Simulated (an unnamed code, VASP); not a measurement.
# One calculation of Si, two programs

```
CELL_PARAMETERS angstrom
0.02037 2.71547 2.71547
2.73584 0.00000 2.73584
2.71547 2.71547 0.02037
ATOMIC_POSITIONS crystal
Si 0.50000 0.50000 0.50000
Si 0.75000 0.75000 0.75000
```

Change from the starting cell: strain +0.0150 x Voigt [0, 0, 0, 0, 1, 0], atoms carried along.

Alike in both runs: task single point; functional r2SCAN; k mesh 10 × 10 × 10; occupations gaussian, width 0.05 eV; no spin polarisation.

|  | VASP | unnamed code |
| --- | --- | --- |
| version | VASP 6.6.1 | unnamed code |
| potentials or method | VASP PAW PBE potentials, release 64 (Si) | scalar-relativistic, plane waves, PAW |
| plane-wave cutoff (eV) | 520 | 500 |
| valence electrons in the cell | 8 | 8 |

VASP gave:

```
gap on the k mesh at the Fermi level (eV)                     : 0.75
least direct gap on the mesh (eV)                             : 2.62
pressure (GPa)                                                : 0.5
traceless stress, the component that is largest in VASP (GPa) : -1.65
rms of the force components (eV/Å)                            : 0.084
```

**Question.** What did the unnamed code give for the same quantities?

**Answer.** gap on the k mesh at the Fermi level (eV): 0.74; least direct gap on the mesh (eV): 2.61; pressure (GPa): 0.8; traceless stress, the component that is largest in VASP (GPa): -1.64; rms of the force components (eV/Å): 0.085.

VASP's potentials were made for PBE, not for r2SCAN. Atom by atom the forces differ by 0.001 eV/Å (rms over components).

Cost of the runs:

|  | VASP | unnamed code |
| --- | --- | --- |
| wall time | not given | 5.3 s |
| run on | 1 core | 1 thread |
| processor | Intel Xeon 8259CL | AMD EPYC 7R43 (Zen 3) |
| launch command | `mpirun -np 1 vasp_std > vasp.out` | `dft run input.yaml --threads 1 --pin off --max-ram 2560MiB --backend cpu --events-out ev --progress --plain --runs-dir out` |

Each run was timed once on a host shared with other jobs, which can slow it. A time includes anything else that the run computed. The unnamed code was a development build. These times show the scale of the cost.
